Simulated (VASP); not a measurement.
**Cu3O2: single point with PBE**

Crystal: Cu3O2.

```
Cu O
1.0
     2.96300    1.71069    2.19579
    -2.96300    1.71069    2.19579
     0.00000   -3.42138    2.19579
Cu O
3 2
Direct
  0.50000 0.00000 0.00000
  0.00000 0.50000 0.00000
  0.00000 0.00000 0.50000
  0.26297 0.26297 0.26297
  0.73703 0.73703 0.73703
```

```json
{"Program": "VASP 6.6.1", "Task": "single point", "Functional": "PBE", "Potentials or basis": "VASP PAW PBE potentials, release 64 (Cu_sv_GW, O)", "Cutoff": "610 eV", "k mesh": "12 × 12 × 12", "Occupations": "gaussian, width 0.1 eV", "Spin": "no spin polarisation", "Dipole correction": "no", "k mesh for the DOS": "18 × 18 × 18", "Occupations for the DOS": "tetrahedron", "Further INCAR settings": "ALGO = Normal; EDIFF = 1e-06; NBANDS = 42"}
```

- Valence electrons inside the program's atomic spheres: Cu 17.57; O 4.98

Levels at points of the mesh, in eV from the Fermi level:
| k point | band 30 | band 31 | band 32 | band 33 | band 34 | band 35 | band 36 | band 37 | band 38 | band 39 |
| --- | --- | --- | --- | --- | --- | --- | --- | --- | --- | --- |
| (0.00, 0.00, 0.00) | -1.62 | -1.62 | -1.30 | -0.73 | 0.33 | 0.33 | 1.63 | 2.88 | 2.88 | 9.79 |
| (0.50, 0.00, 0.00) | -1.75 | -1.54 | -1.31 | -0.94 | -0.47 | 0.19 | 3.41 | 3.52 | 4.86 | 6.93 |
| (0.50, 0.50, 0.00) | -1.72 | -1.34 | -1.32 | -1.01 | -0.54 | 0.07 | 3.05 | 3.69 | 4.98 | 5.53 |
| (0.50, 0.50, 0.50) | -1.58 | -1.58 | -1.38 | -0.48 | -0.48 | 0.07 | 3.85 | 4.74 | 4.74 | 5.82 |

It took 27 min on 1 thread of Intel(R) Xeon(R) Platinum 8559C (Emerald Rapids), with other jobs on the host, peak memory 1.6 GiB.
